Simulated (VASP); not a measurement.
Runs of VASP 6.6.1 on GdN. Symmetry: Fm-3m, No. 225, cubic system. Conventional cell: a = 4.999 Å, b = 4.999 Å, c = 4.999 Å, α = 90.00°, β = 90.00°, γ = 90.00°. Within 3.3 Å of Gd (site symmetry m-3m) lie 6 N at 2.50 Å. N (site symmetry m-3m) has 6 Gd at 2.50 Å within 3.3 Å. 

```csv
spin,fixed moment (μB),gap on the mesh (eV),pressure (GPa),moment (μB)
collinear,6.3,-,(b),6.30
"collinear, ferromagnetic start",7.7,-,-8.6,7.70
off,-,none,(a),-
collinear,-,none,-9.9,7.00
"collinear, zero start",0.0,-,-10.6,0.00
```

Alike in all rows: task single point; level LDA+U; potentials or basis VASP PAW PBE potentials, release 64 (Gd, N); Gd f U = 2.0 eV; cell as given; k mesh 7 × 7 × 7; cutoff (eV) 600; smearing gaussian 0.05 eV.

Question: Estimate the missing entries.

Answer: (a) -16.9; (b) -10.8.

Caveats: the cell stands under tension; the PAW data sets were made with another functional, which shifts forces and pressure a little; spin-orbit coupling is left out, which moves the levels of the heavy elements; a cell with one magnetic atom can't hold antiferromagnetic order, which such compounds often take (at least some runs); the total moment is fixed, so each spin has its own Fermi level and the state may be an excited one (at least some runs); an odd number of electrons without spin polarisation forces a metal (at least some runs); a magnetic or distorted state may lie lower (at least some runs).

A k mesh can miss the band edges, and the runs leave out spin-orbit coupling on Gd.

A gap of «none» marks levels without a gap at the run's occupations.

Time and hardware: 5 timed runs behind this (LDA+U single point; inputs of 2 atoms) took 20 s to 9 min of wall time each (median 40 s), on one MPI rank of Intel Xeon 8481C. Launch command: `mpirun -np 1 vasp_std > vasp.out`. The hosts were shared, so the times are rough.
